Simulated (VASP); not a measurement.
# In2SiS5 (I4mm) in VASP: single point with PBE

Aim: the single point of In2SiS5 with PBE.

Everything below comes from runs of VASP 6.6.1. Logs are shortened: lines on timing, memory, paths and dates and some standing lists are left out, and cuts for length are marked.

### Step 1. The cell of the first run

It takes space group I4mm (No. 107, tetragonal). Conventional cell: a = 7.238 Å, b = 7.238 Å, c = 9.301 Å, α = 90.00°, β = 90.00°, γ = 90.00°. In (site symmetry 2mm) has 4 S at 2.58 Å within 3.4 Å. Within 2.8 Å of Si (site symmetry 4mm) lie 5 S at 2.11 to 2.30 Å. Within 3.0 Å of S (site symmetry m) lie 1 Si at 2.30 Å and 2 In at 2.58 Å. Within 2.8 Å of S (site symmetry 4mm) lie 1 Si at 2.11 Å.

The cell was generated, and may not be a known phase.

### Step 2. Single point, PBE

The input, INCAR:

```
  PREC = Accurate
  ENCUT = 500
  EDIFF = 1E-6
  ISMEAR = 0
  SIGMA = 0.15
  LREAL = False
  LASPH = True
  NELM = 120
  ALGO = Normal
  ISIF = 2
  LWAVE = False
  LCHARG = False
  GGA = PE
  NBANDS = 40
  GGA_COMPAT = False
```

The input, KPOINTS:

```
Automatic mesh
0
Gamma
  3 3 3
```

The input, POSCAR:

```
In2SiS5
1.0
   -3.6191064166      3.6191064166      4.6504146269
    3.6191064166     -3.6191064166      4.6504146269
    3.6191064166      3.6191064166     -4.6504146269
In Si S
2 1 5
Direct
    0.9278833202      0.4278833202      0.5000000000
    0.4278833202      0.9278833202      0.5000000000
   -0.0158574112     -0.0158574112      0.0000000000
    0.7015771373      0.1346393627      0.0000000000
    0.1346393627      0.1346393627      0.4330622253
    0.7015771373      0.7015771373      0.5669377747
    0.1346393627      0.7015771373      0.0000000000
    0.2106557508      0.2106557508      0.0000000000
```

Potentials or basis: VASP PAW PBE potentials, release 64 (In_d, Si, S).

Started as:

```sh
$ cat potpaw_PBE.64/In_d/POTCAR potpaw_PBE.64/Si/POTCAR potpaw_PBE.64/S/POTCAR > POTCAR
$ mpirun -np 1 vasp_std > vasp.out
```

OUTCAR:

```text
PREC = Accurate
   ENCUT = 500
   EDIFF = 1E-6
   ISMEAR = 0
   LREAL = False
   LASPH = True
   NELM = 120
   ISIF = 2
   GGA = PE

 ion  position               nearest neighbor table
   1  0.928  0.428  0.500-   7 2.58   4 2.58   5 2.58   6 2.58
   2  0.428  0.928  0.500-   4 2.58   7 2.58   5 2.58   6 2.58
   3  0.984  0.984  0.000-   8 2.11   5 2.30   6 2.30   7 2.30   4 2.30
   4  0.702  0.135  0.000-   3 2.30   1 2.58   2 2.58
   5  0.135  0.135  0.433-   3 2.30   2 2.58   1 2.58
   6  0.702  0.702  0.567-   3 2.30   2 2.58   1 2.58
   7  0.135  0.702  0.000-   3 2.30   2 2.58   1 2.58
   8  0.211  0.211  0.000-   3 2.11

  LATTYP: Found a body centered tetragonal cell.
 ALAT       =     7.2382128332
 C/A-ratio  =     1.2849621126

  Lattice vectors:

 A1 = (  -3.6191064166,   3.6191064166,   4.6504146269)
 A2 = (   3.6191064166,  -3.6191064166,   4.6504146269)
 A3 = (   3.6191064166,   3.6191064166,  -4.6504146269)

Analysis of symmetry for initial positions (statically):
=====================================================================
 Subroutine PRICEL returns:
 Original cell was already a primitive cell.

 Routine SETGRP: Setting up the symmetry group for a
 body centered tetragonal supercell.

 Subroutine GETGRP returns: Found  8 space group operations
 (whereof  8 operations were pure point group operations)
 out of a pool of 16 trial point group operations.

The static configuration has the point symmetry C_4v.

Analysis of symmetry for dynamics (positions and initial velocities):
=====================================================================
 Subroutine PRICEL returns:
 Original cell was already a primitive cell.

 Routine SETGRP: Setting up the symmetry group for a
 body centered tetragonal supercell.

 Subroutine GETGRP returns: Found  8 space group operations
 (whereof  8 operations were pure point group operations)
 out of a pool of 16 trial point group operations.

The dynamic configuration has the point symmetry C_4v.

 Subroutine INISYM returns: Found  8 space group operations
 (whereof  8 operations are pure point group operations),
 and found     1 'primitive' translations

----------------------------------------------------------------------------------------

                                     Primitive cell

  volume of cell :     243.6432

  direct lattice vectors                    reciprocal lattice vectors
    -3.619106417  3.619106417  4.650414627     0.000000000  0.138155650  0.107517295
     3.619106417 -3.619106417  4.650414627     0.138155650  0.000000000  0.107517295
     3.619106417  3.619106417 -4.650414627     0.138155650  0.138155650  0.000000000

  length of vectors
     6.915361069  6.915361069  6.915361069     0.175062710  0.175062710  0.195381594

  position of ions in fractional coordinates (direct lattice)
     0.927883320  0.427883320  0.500000000
     0.427883320  0.927883320  0.500000000
     0.984142589  0.984142589  0.000000000
     0.701577137  0.134639363  0.000000000
     0.134639363  0.134639363  0.433062225
     0.701577137  0.701577137  0.566937775
     0.134639363  0.701577137  0.000000000
     0.210655751  0.210655751  0.000000000

  ion indices of the primitive-cell ions
   primitive index   ion index
                 1           1
                 2           2
                 3           3
                 4           4
                 5           5
                 6           6
                 7           7
                 8           8

----------------------------------------------------------------------------------------

 KPOINTS: Automatic mesh

Automatic generation of k-mesh.
 Grid dimensions read from file:
 generate k-points for:    3    3    3

 Generating k-lattice:

  Cartesian coordinates                     Fractional coordinates (reciprocal lattice)
     0.000000000  0.046051883  0.035839098     0.333333333  0.000000000  0.000000000
     0.046051883  0.000000000  0.035839098     0.000000000  0.333333333  0.000000000
     0.046051883  0.046051883  0.000000000     0.000000000  0.000000000  0.333333333

  Length of vectors
     0.058354237  0.058354237  0.065127198

  Shift w.r.t. Gamma in fractional coordinates (k-lattice)
     0.000000000  0.000000000  0.000000000

 Subroutine IBZKPT returns following result:
 ===========================================

 Found      6 irreducible k-points:

 Following reciprocal coordinates:
            Coordinates               Weight
  0.000000  0.000000  0.000000      1.000000
  0.333333  0.000000  0.000000      8.000000
  0.333333  0.333333  0.000000      8.000000
 -0.333333  0.333333  0.000000      4.000000
 -0.333333  0.333333  0.333333      4.000000
 -0.333333 -0.333333  0.333333      2.000000
   k-points           NKPTS =      6   k-points in BZ     NKDIM =      6   number of bands    NBANDS=     40
   number of dos      NEDOS =    301   number of ions     NIONS =      8
   total plane-waves  NPLWV = 125000
   dimension x,y,z NGX =    50 NGY =   50 NGZ =   50
   dimension x,y,z NGXF=   100 NGYF=  100 NGZF=  100
   ions per type =               2   1   5
   NGX,Y,Z   is equivalent  to a cutoff of  12.02, 12.02, 12.02 a.u.
   NGXF,Y,Z  is equivalent  to a cutoff of  24.04, 24.04, 24.04 a.u.
 SYSTEM =  unknown system
   PREC   = accura    normal or accurate (medium, high low for compatibility)
   ISTART =      0    job   : 0-new  1-cont  2-samecut
   ICHARG =      2    charge: 1-file 2-atom 10-const
   ISPIN  =      1    spin polarized calculation?
   LNONCOLLINEAR =      F non collinear calculations
   LSORBIT =      F    spin-orbit coupling
   LASPH  =      T    aspherical Exc in radial PAW
   ENCUT  =  500.0 eV  36.75 Ry    6.06 a.u.  12.61 12.61 12.61*2*pi/ulx,y,z
   NELM   =    120;   NELMIN=  2; NELMDL= -5     # of ELM steps
   EDIFF  = 0.1E-05   stopping-criterion for ELM
   LREAL  =      F    real-space projection
[... 7 lines left out ...]
   TEBEG  =    0.0;   TEEND  =   0.0 temperature during run
   PSTRESS=    0.0 pullay stress
   NELECT =      60.0000    total number of electrons
   NUPDOWN=      -1.0000    fix difference up-down
   EMIN   =  10.00;   EMAX   =-10.00  energy-range for DOS
   EFERMI =   0.00;   METHOD = LEGACY
   ISMEAR =     0;   SIGMA  =   0.15  broadening in eV -4-tet -1-fermi 0-gaus
   EFERMI_NEDOS =   21; number of points for ismear=-14 and -15
   IALGO  =     38    algorithm
   IMIX   =      4    mixing-type and parameters
     AMIX     =   0.40;   BMIX     =  1.00
     AMIX_MAG =   1.60;   BMIX_MAG =  1.00
  volume/ion in A,a.u.               =      30.46       205.52
  Fermi-wavevector in a.u.,A,eV,Ry     =   1.026141  1.939126 14.326469  1.052966
  Thomas-Fermi vector in A             =   2.160018
   LORBIT       =      0    0 simple, 1 ext, 2 COOP (PROOUT), +10 PAW based schemes
   GGA     = PE    functional components
   LHFCALC =     F    Hartree Fock is set to
   AEXX    =    0.0000 exact exchange contribution
   IVDW    =     0    specifies the selected vdW correction
   LEPSILON=     F    determine dielectric tensor
   LRPA    =     F    only Hartree local field effects (RPA)
 non-spin polarized calculation
 Gauss-broadening in eV      SIGMA  =   0.15
  energy-cutoff  :      500.00
  volume of cell :      243.64
 maximum number of plane-waves:      6205
 NGX is ok and might be reduce to    50

 number of electron      59.9999997 magnetization

 Free energy of the ion-electron system (eV)
  ---------------------------------------------------
  ext. energy  EPLUGINS =         0.00000000
  ---------------------------------------------------
  free energy    TOTEN  =       -32.26491906 eV

  energy without entropy =      -32.18349936  energy(sigma->0) =      -32.22420921

 E-fermi :   1.9412     XC(G=0):  -7.7557

 val. band max:        1.8572798100   @ k =   0.3333   0.0000   0.0000
 cond. band min:       1.9505209414   @ k =   0.3333   0.0000   0.0000
 fundamental gap:      0.0932411314
 Fermi energy:         1.9411835156

 k-point     1 :       0.0000    0.0000    0.0000
  band No.  band energies     occupation
      1     -12.8432      2.00000
      2     -12.6966      2.00000
      3     -12.5375      2.00000
      4     -12.4491      2.00000
      5     -12.4112      2.00000
      6     -12.4112      2.00000
[... 32 lines left out ...]
     39       7.3152      0.00000
     40       7.3152      0.00000

 k-point     2 :       0.3333    0.0000    0.0000
  band No.  band energies     occupation
      1     -12.7551      2.00000
      2     -12.6483      2.00000
      3     -12.5919      2.00000
      4     -12.5262      2.00000
      5     -12.4098      2.00000
      6     -12.4094      2.00000
[... 32 lines left out ...]
     39       7.6501      0.00000
     40       8.0341      0.00000

 k-point     3 :       0.3333    0.3333    0.0000
  band No.  band energies     occupation
      1     -12.7408      2.00000
      2     -12.6768      2.00000
      3     -12.5682      2.00000
      4     -12.4997      2.00000
      5     -12.4119      2.00000
      6     -12.4064      2.00000
[... 32 lines left out ...]
     39       8.0536      0.00000
     40       8.3411      0.00000

 k-point     4 :      -0.3333    0.3333    0.0000
  band No.  band energies     occupation
      1     -12.7459      2.00000
      2     -12.6728      2.00000
      3     -12.5717      2.00000
      4     -12.4960      2.00000
      5     -12.4128      2.00000
      6     -12.4071      2.00000
[... 32 lines left out ...]
     39       7.6945      0.00000
     40       8.0438      0.00000

 k-point     5 :      -0.3333    0.3333    0.3333
  band No.  band energies     occupation
      1     -12.7469      2.00000
      2     -12.6466      2.00000
      3     -12.5981      2.00000
      4     -12.5272      2.00000
      5     -12.4092      2.00000
      6     -12.4088      2.00000
[... 32 lines left out ...]
     39       7.8732      0.00000
     40       8.1693      0.00000

 k-point     6 :      -0.3333   -0.3333    0.3333
  band No.  band energies     occupation
      1     -12.8320      2.00000
      2     -12.6947      2.00000
      3     -12.5445      2.00000
      4     -12.4494      2.00000
      5     -12.4095      2.00000
      6     -12.4095      2.00000
[... 32 lines left out ...]
     39       8.0010      0.00000
     40       8.0010      0.00000

------------------------ aborting loop because EDIFF is reached ----------------------------------------

  FORCE on cell =-STRESS in cart. coord.  units (eV):
  Direction    XX          YY          ZZ          XY          YZ          ZX
  --------------------------------------------------------------------------------------
  -------------------------------------------------------------------------------------
  Total       -0.4103171     -0.4103171     -0.0088298      0.0000000      0.0000000      0.0000000
  in kB       -2.6982106     -2.6982106     -0.0580643      0.0000000      0.0000000      0.0000000
  external PRESSURE =      -1.8181619 kB  Pullay stress =       0.0000000 kB

 VOLUME and BASIS-vectors are now :
 -----------------------------------------------------------------------------
  energy-cutoff  :      500.00
  volume of cell :      243.64
      direct lattice vectors                 reciprocal lattice vectors
    -3.619106417  3.619106417  4.650414627     0.000000000  0.138155650  0.107517295
     3.619106417 -3.619106417  4.650414627     0.138155650  0.000000000  0.107517295
     3.619106417  3.619106417 -4.650414627     0.138155650  0.138155650  0.000000000

 POSITION                                       TOTAL-FORCE (eV/Angst)
 -----------------------------------------------------------------------------------
     -0.00000      3.61911      3.97967         0.000000     -0.000000      0.013496
      3.61911     -0.00000      3.97967         0.000000     -0.000000      0.013496
      0.00000      0.00000      9.15334         0.000000     -0.000000     -0.009562
     -2.05181      2.05181      3.88875         0.036689     -0.036689      0.022908
      1.56730      1.56730     -0.76166         0.036689      0.036689      0.022908
      2.05181      2.05181      3.88875        -0.036689     -0.036689      0.022908
      2.05181     -2.05181      3.88875        -0.036689      0.036689      0.022908
      0.00000      0.00000      1.95927         0.000000     -0.000000     -0.109063
 -----------------------------------------------------------------------------------
    total drift:                                0.000001      0.000001     -0.000773

  FREE ENERGIE OF THE ION-ELECTRON SYSTEM (eV)
  ---------------------------------------------------
  free  energy   TOTEN  =       -32.2649190604 eV

  energy  without entropy=      -32.1834993566  energy(sigma->0) =      -32.22420921
```

It took 90 s on 1 thread of Intel Xeon 8481C, shared host; peak memory 0.36 GiB.

What came out:

```yaml
Free_energy: -32.2649 eV
Pressure: -0.2 GPa
Largest_force: 0.109 eV/Å
Band_gap_on_the_k_mesh: zero (bands 30 and 31 overlap by 0.44 eV)
```

Forces on the atoms (eV/Å):
```
In   0.000  0.000  0.013
In   0.000  0.000  0.013
Si   0.000  0.000 -0.010
S    0.037 -0.037  0.023
S    0.037  0.037  0.023
S   -0.037 -0.037  0.023
S   -0.037  0.037  0.023
S    0.000  0.000 -0.109
```

Stress tensor (GPa, compression positive):
```
-0.27  0.00  0.00
 0.00 -0.27  0.00
 0.00  0.00 -0.01
```

Levels at points of the mesh, in eV from the Fermi level:
```tsv
k point	band 28	band 29	band 30	band 31	band 32	band 33
(0.00, 0.00, 0.00)	-0.30	-0.27	0.15	0.15	1.05	2.38
```

Caveat: the k points lie up to 0.37 Å⁻¹ apart; semilocal functionals underestimate gaps, and a narrow one can read as zero; spin-orbit coupling is left out, which moves the levels of the heavy elements.

The gap in the log of VASP goes by the Fermi energy; the results here count the filled bands.